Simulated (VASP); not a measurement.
Crystal: CdTe.

```
Te Cd
1.0
     0.00000    3.27812    3.27812
     3.27812    0.00000    3.27812
     3.27812    3.27812    0.00000
Te Cd
1 1
Direct
  0.75080 0.75080 0.75080
  0.99920 0.99920 0.99920
```

Base run:

| Property | Result |
| --- | --- |
| Program | VASP 6.6.1 |
| Functional | PBE |
| Potentials or basis | VASP PAW PBE potentials, release 64 (Te, Cd) |
| Cutoff | 500 eV |
| k mesh | 6 × 6 × 6, shifted |
| Occupations | fermi-dirac, width 0.01 eV |
| Spin | no spin polarisation |

Its results: band gap on the k mesh 1.30 eV; pressure 1.2 GPa; largest force 0.079 eV/Å.

Problem. The run is repeated on the same cell with these changes: functional from PBE to r2SCAN; cutoff from 500 eV to 550 eV. What comes out?

Solution. Band gap on the k mesh 1.71 eV; pressure 0.1 GPa; largest force 0.078 eV/Å.

Caveats: spin-orbit coupling is left out, which moves the levels of the heavy elements; a shifted mesh leaves out Γ, where band edges can lie; the PAW data sets were made with another functional, which shifts forces and pressure a little (at least some runs).

A k mesh can miss the band edges.

Wall-clock times with 2 atoms in the input: PBE single point, 86 s; r2SCAN single point, 5.2 min. They ran on one MPI rank of Intel Xeon 8259CL. Launch command: `mpirun -np 1 vasp_std > vasp.out`. The times give a sense of scale, and aren't a controlled comparison. The hosts were shared with other jobs.
